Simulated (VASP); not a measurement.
# PrGaSe2 (P6_3/mmc) in VASP: single point with PBE

Aim: the single point of PrGaSe2 with PBE.

Program: VASP 6.6.1. These are calculated values, not measurements. Logs are shortened: lines on timing, memory, paths and dates and some standing lists are left out, and cuts for length are marked.

**1. The cell of the first run**

Symmetry: P6_3/mmc, No. 194, hexagonal system. Conventional cell: a = 4.183 Å, b = 4.183 Å, c = 15.069 Å, α = 90.00°, β = 90.00°, γ = 120.00°. Within 4.0 Å of Pr (site symmetry -6m2) lie 6 Se at 3.02 Å. Ga (site symmetry -3m) has 6 Se at 3.11 Å and 6 Ga at 4.18 Å within 4.2 Å. Se (site symmetry 3m) has 3 Pr at 3.02 Å and 3 Ga at 3.11 Å and 1 Se at 3.62 Å within 4.0 Å.

The cell was built from a structure type or drawn by symmetry, and may not be a known phase.

**2. Single point, PBE**

File INCAR:

```
  ALGO = Normal
  EDIFF = 1E-6
  ENCUT = 500
  GGA = PE
  GGA_COMPAT = False
  ISIF = 2
  ISMEAR = 0
  LASPH = True
  LCHARG = True
  LELF = True
  LMAXMIX = 6
  LREAL = False
  LVHAR = True
  LWAVE = False
  NBANDS = 46
  NELM = 200
  PREC = Accurate
  SIGMA = 0.01
```

File KPOINTS:

```
k-points
0
Gamma
  12 12 4
```

File POSCAR:

```
PrGaSe2
1.0
    4.1825876944      0.0000000025      0.0000000000
   -2.0912938494      3.6222271957      0.0000000000
    0.0000000000      0.0000000000     15.0693443597
Pr Ga Se
2 2 4
Direct
    0.6666666667      0.3333333333      0.7500000000
    0.3333333333      0.6666666667      0.2500000000
    0.0000000000      0.0000000000      0.5000000000
    0.0000000000      0.0000000000      0.0000000000
    0.6666666667      0.3333333333      0.1298536985
    0.3333333333      0.6666666667      0.8701463015
    0.3333333333      0.6666666667      0.6298536985
    0.6666666667      0.3333333333      0.3701463015
```

Potentials or basis: VASP PAW PBE potentials, release 64 (Pr_3, Ga_d, Se), 4f in core.

Command:

```bash
cat potpaw_PBE.64/Pr_3/POTCAR potpaw_PBE.64/Ga_d/POTCAR potpaw_PBE.64/Se/POTCAR > POTCAR
mpirun -np 1 vasp_std > vasp.out
```

OUTCAR:

```text
EDIFF = 1E-6
   ENCUT = 500
   GGA = PE
   ISIF = 2
   ISMEAR = 0
   LASPH = True
   LREAL = False
   NELM = 200
   PREC = Accurate

 ion  position               nearest neighbor table
   1  0.667  0.333  0.750-   6 3.02   7 3.02   6 3.02   7 3.02   6 3.02   7 3.02
   2  0.333  0.667  0.250-   5 3.02   8 3.02   5 3.02   8 3.02   5 3.02   8 3.02
   3  0.000  0.000  0.500-
   4  0.000  0.000  0.000-
   5  0.667  0.333  0.130-   2 3.02   2 3.02   2 3.02
   6  0.333  0.667  0.870-   1 3.02   1 3.02   1 3.02
   7  0.333  0.667  0.630-   1 3.02   1 3.02   1 3.02
   8  0.667  0.333  0.370-   2 3.02   2 3.02   2 3.02

  LATTYP: Found a hexagonal cell.
 ALAT       =     4.1825876944
 C/A-ratio  =     3.6028758895

  Lattice vectors:

 A1 = (   4.1825876944,   0.0000000025,   0.0000000000)
 A2 = (  -2.0912938494,   3.6222271957,   0.0000000000)
 A3 = (   0.0000000000,   0.0000000000,  15.0693443597)

Analysis of symmetry for initial positions (statically):
=====================================================================
 Subroutine PRICEL returns:
 Original cell was already a primitive cell.

 Routine SETGRP: Setting up the symmetry group for a
 hexagonal supercell.

 Subroutine GETGRP returns: Found 24 space group operations
 (whereof 12 operations were pure point group operations)
 out of a pool of 24 trial point group operations.

The static configuration has the point symmetry D_3d.
 The point group associated with its full space group is D_6h.

Analysis of symmetry for dynamics (positions and initial velocities):
=====================================================================
 Subroutine PRICEL returns:
 Original cell was already a primitive cell.

 Routine SETGRP: Setting up the symmetry group for a
 hexagonal supercell.

 Subroutine GETGRP returns: Found 24 space group operations
 (whereof 12 operations were pure point group operations)
 out of a pool of 24 trial point group operations.

The dynamic configuration has the point symmetry D_3d.
 The point group associated with its full space group is D_6h.

 Subroutine INISYM returns: Found 24 space group operations
 (whereof 12 operations are pure point group operations),
 and found     1 'primitive' translations

----------------------------------------------------------------------------------------

                                     Primitive cell

  volume of cell :     228.3048

  direct lattice vectors                    reciprocal lattice vectors
     4.182587694  0.000000003  0.000000000     0.239086439  0.138036620  0.000000000
    -2.091293849  3.622227196  0.000000000    -0.000000000  0.276073240  0.000000000
     0.000000000  0.000000000 15.069344360     0.000000000  0.000000000  0.066359888

  length of vectors
     4.182587694  4.182587694 15.069344360     0.276073240  0.276073240  0.066359888

  position of ions in fractional coordinates (direct lattice)
     0.666666667  0.333333333  0.750000000
     0.333333333  0.666666667  0.250000000
     0.000000000  0.000000000  0.500000000
     0.000000000  0.000000000  0.000000000
     0.666666667  0.333333333  0.129853698
     0.333333333  0.666666667  0.870146302
     0.333333333  0.666666667  0.629853698
     0.666666667  0.333333333  0.370146302

  ion indices of the primitive-cell ions
   primitive index   ion index
                 1           1
                 2           2
                 3           3
                 4           4
                 5           5
                 6           6
                 7           7
                 8           8

----------------------------------------------------------------------------------------

 KPOINTS: k-points

Automatic generation of k-mesh.
 Grid dimensions read from file:
 generate k-points for:   12   12    4

 Generating k-lattice:

  Cartesian coordinates                     Fractional coordinates (reciprocal lattice)
     0.019923870  0.011503052  0.000000000     0.083333333  0.000000000  0.000000000
    -0.000000000  0.023006103  0.000000000     0.000000000  0.083333333  0.000000000
     0.000000000  0.000000000  0.016589972     0.000000000  0.000000000  0.250000000

  Length of vectors
     0.023006103  0.023006103  0.016589972

  Shift w.r.t. Gamma in fractional coordinates (k-lattice)
     0.000000000  0.000000000  0.000000000

 Subroutine IBZKPT returns following result:
 ===========================================

 Found     57 irreducible k-points:

 Following reciprocal coordinates:
            Coordinates               Weight
  0.000000  0.000000  0.000000      1.000000
  0.083333  0.000000  0.000000      6.000000
  0.166667  0.000000  0.000000      6.000000
  0.250000  0.000000  0.000000      6.000000
  0.333333  0.000000  0.000000      6.000000
  0.416667  0.000000  0.000000      6.000000
[... 16 lines left out ...]
  0.250000  0.000000  0.250000     12.000000
  0.333333  0.000000  0.250000     12.000000
 [... further k-points ...]
   k-points           NKPTS =     57   k-points in BZ     NKDIM =     57   number of bands    NBANDS=     46
   number of dos      NEDOS =    301   number of ions     NIONS =      8
   total plane-waves  NPLWV = 114688
   dimension x,y,z NGX =    32 NGY =   32 NGZ =  112
   dimension x,y,z NGXF=    64 NGYF=   64 NGZF=  224
   ions per type =               2   2   4
   NGX,Y,Z   is equivalent  to a cutoff of  12.72, 12.72, 12.36 a.u.
   NGXF,Y,Z  is equivalent  to a cutoff of  25.44, 25.44, 24.71 a.u.
 SYSTEM =  unknown system
   PREC   = accura    normal or accurate (medium, high low for compatibility)
   ISTART =      0    job   : 0-new  1-cont  2-samecut
   ICHARG =      2    charge: 1-file 2-atom 10-const
   ISPIN  =      1    spin polarized calculation?
   LNONCOLLINEAR =      F non collinear calculations
   LSORBIT =      F    spin-orbit coupling
   LASPH  =      T    aspherical Exc in radial PAW
   ENCUT  =  500.0 eV  36.75 Ry    6.06 a.u.   7.63  7.63 27.47*2*pi/ulx,y,z
   NELM   =    200;   NELMIN=  2; NELMDL= -5     # of ELM steps
   EDIFF  = 0.1E-05   stopping-criterion for ELM
   LREAL  =      F    real-space projection
   EDIFFG = 0.1E-04   stopping-criterion for IOM
   NSW    =      0    number of steps for IOM
   IBRION =     -1    ionic relax: 0-MD 1-quasi-New 2-CG
   NFREE  =      0    steps in history (QN), initial steepest desc. (CG)
   ISIF   =      2    stress and relaxation
   ISYM   =      2    0-nonsym 1-usesym 2-fastsym
   POTIM  = 0.5000    time-step for ionic-motion
   TEBEG  =    0.0;   TEEND  =   0.0 temperature during run
   PSTRESS=    0.0 pullay stress
   NELECT =      72.0000    total number of electrons
   NUPDOWN=      -1.0000    fix difference up-down
   EMIN   =  10.00;   EMAX   =-10.00  energy-range for DOS
   EFERMI =   0.00;   METHOD = LEGACY
   ISMEAR =     0;   SIGMA  =   0.01  broadening in eV -4-tet -1-fermi 0-gaus
   EFERMI_NEDOS =   21; number of points for ismear=-14 and -15
   IALGO  =     38    algorithm
   IMIX   =      4    mixing-type and parameters
     AMIX     =   0.40;   BMIX     =  1.00
     AMIX_MAG =   1.60;   BMIX_MAG =  1.00
  volume/ion in A,a.u.               =      28.54       192.58
  Fermi-wavevector in a.u.,A,eV,Ry     =   1.114330  2.105779 16.894792  1.241732
  Thomas-Fermi vector in A             =   2.250924
   LORBIT       =      0    0 simple, 1 ext, 2 COOP (PROOUT), +10 PAW based schemes
   GGA     = PE    functional components
   LHFCALC =     F    Hartree Fock is set to
   AEXX    =    0.0000 exact exchange contribution
   IVDW    =     0    specifies the selected vdW correction
   LEPSILON=     F    determine dielectric tensor
   LRPA    =     F    only Hartree local field effects (RPA)
 non-spin polarized calculation
 Gauss-broadening in eV      SIGMA  =   0.01
  energy-cutoff  :      500.00
  volume of cell :      228.30
 maximum number of plane-waves:      5839
 NGX is ok and might be reduce to    32
   NGX = 15   NGY = 15   NGZ = 55

 number of electron      72.0000023 magnetization

 Free energy of the ion-electron system (eV)
  ---------------------------------------------------
  ext. energy  EPLUGINS =         0.00000000
  ---------------------------------------------------
  free energy    TOTEN  =       -38.58413596 eV

  energy without entropy =      -38.58413596  energy(sigma->0) =      -38.58413596

 E-fermi :   3.7481     XC(G=0):  -9.2155

 val. band max:        3.6819255998   @ k =   0.0000   0.0000   0.0000
 cond. band min:       3.8307492524   @ k =   0.1667   0.1667   0.0000
 fundamental gap:      0.1488236526
 Fermi energy:         3.7480602340

 k-point     1 :       0.0000    0.0000    0.0000
  band No.  band energies     occupation
      1     -33.5276      2.00000
      2     -33.5276      2.00000
      3     -15.5865      2.00000
      4     -15.5850      2.00000
      5     -15.3760      2.00000
      6     -15.3760      2.00000
[... 38 lines left out ...]
     45       5.8437      0.00000
     46       5.9413      0.00000

 k-point     2 :       0.0833    0.0000    0.0000
  band No.  band energies     occupation
      1     -33.5262      2.00000
      2     -33.5262      2.00000
      3     -15.5776      2.00000
      4     -15.5762      2.00000
      5     -15.4044      2.00000
      6     -15.4043      2.00000
[... 38 lines left out ...]
     45       5.9625      0.00000
     46       5.9882      0.00000

 k-point     3 :       0.1667    0.0000    0.0000
  band No.  band energies     occupation
      1     -33.5221      2.00000
      2     -33.5221      2.00000
      3     -15.5532      2.00000
      4     -15.5520      2.00000
      5     -15.4803      2.00000
      6     -15.4801      2.00000
[... 1018 lines left out ...]
     45       6.4496      0.00000
     46       6.6397      0.00000

 k-point    24 :       0.3333    0.0000    0.2500
  band No.  band energies     occupation
      1     -33.5110      2.00000
      2     -33.5110      2.00000
      3     -15.6764      2.00000
      4     -15.6763      2.00000
      5     -15.4850      2.00000
      6     -15.4847      2.00000
[... 38 lines left out ...]
     45       6.6288      0.00000
     46       6.8005      0.00000

 [... further k-points ...]

------------------------ aborting loop because EDIFF is reached ----------------------------------------

  FORCE on cell =-STRESS in cart. coord.  units (eV):
  Direction    XX          YY          ZZ          XY          YZ          ZX
  --------------------------------------------------------------------------------------
  -------------------------------------------------------------------------------------
  Total        0.1430398      0.1430398      0.1701703     -0.0000000     -0.0000000      0.0000000
  in kB        1.0038119      1.0038119      1.1942061     -0.0000000     -0.0000000      0.0000000
  external PRESSURE =       1.0672766 kB  Pullay stress =       0.0000000 kB

 VOLUME and BASIS-vectors are now :
 -----------------------------------------------------------------------------
  energy-cutoff  :      500.00
  volume of cell :      228.30
      direct lattice vectors                 reciprocal lattice vectors
     4.182587694  0.000000003  0.000000000     0.239086439  0.138036620  0.000000000
    -2.091293849  3.622227196  0.000000000    -0.000000000  0.276073240  0.000000000
     0.000000000  0.000000000 15.069344360     0.000000000  0.000000000  0.066359888

 POSITION                                       TOTAL-FORCE (eV/Angst)
 -----------------------------------------------------------------------------------
      2.09129      1.20741     11.30201        -0.000000      0.000000      0.000000
     -0.00000      2.41482      3.76734         0.000000     -0.000000      0.000000
      0.00000      0.00000      7.53467         0.000000     -0.000000      0.000000
      0.00000      0.00000      0.00000         0.000000     -0.000000      0.000000
      2.09129      1.20741      1.95681         0.000000     -0.000000     -0.010872
     -0.00000      2.41482     13.11253        -0.000000      0.000000      0.010872
     -0.00000      2.41482      9.49148        -0.000000      0.000000     -0.010872
      2.09129      1.20741      5.57786         0.000000     -0.000000      0.010872
 -----------------------------------------------------------------------------------
    total drift:                                0.000000     -0.000000      0.000000

  FREE ENERGIE OF THE ION-ELECTRON SYSTEM (eV)
  ---------------------------------------------------
  free  energy   TOTEN  =       -38.5841359563 eV

  energy  without entropy=      -38.5841359563  energy(sigma->0) =      -38.58413596
```

It took 8.9 min on 1 thread of Intel Xeon Platinum 8259CL at 2.50GHz (Skylake/Cascade Lake), shared host; peak memory 0.67 GiB.

What came out:

```
Free energy            : -38.5841 eV
Pressure               : 0.1 GPa
Largest force          : 0.011 eV/Å
Band gap on the k mesh : 0.15 eV (least direct gap 1.07 eV)
```

Forces in eV/Å, atoms in the order of the input:
```
Pr   0.000  0.000  0.000
Pr   0.000  0.000  0.000
Ga   0.000  0.000  0.000
Ga   0.000  0.000  0.000
Se   0.000  0.000 -0.011
Se   0.000  0.000  0.011
Se   0.000  0.000 -0.011
Se   0.000  0.000  0.011
```

Caveat: spin-orbit coupling is left out, which moves the levels of the heavy elements; the 4f electrons are frozen in the core, so they carry no moment and show no levels. A k mesh can miss the band edges.
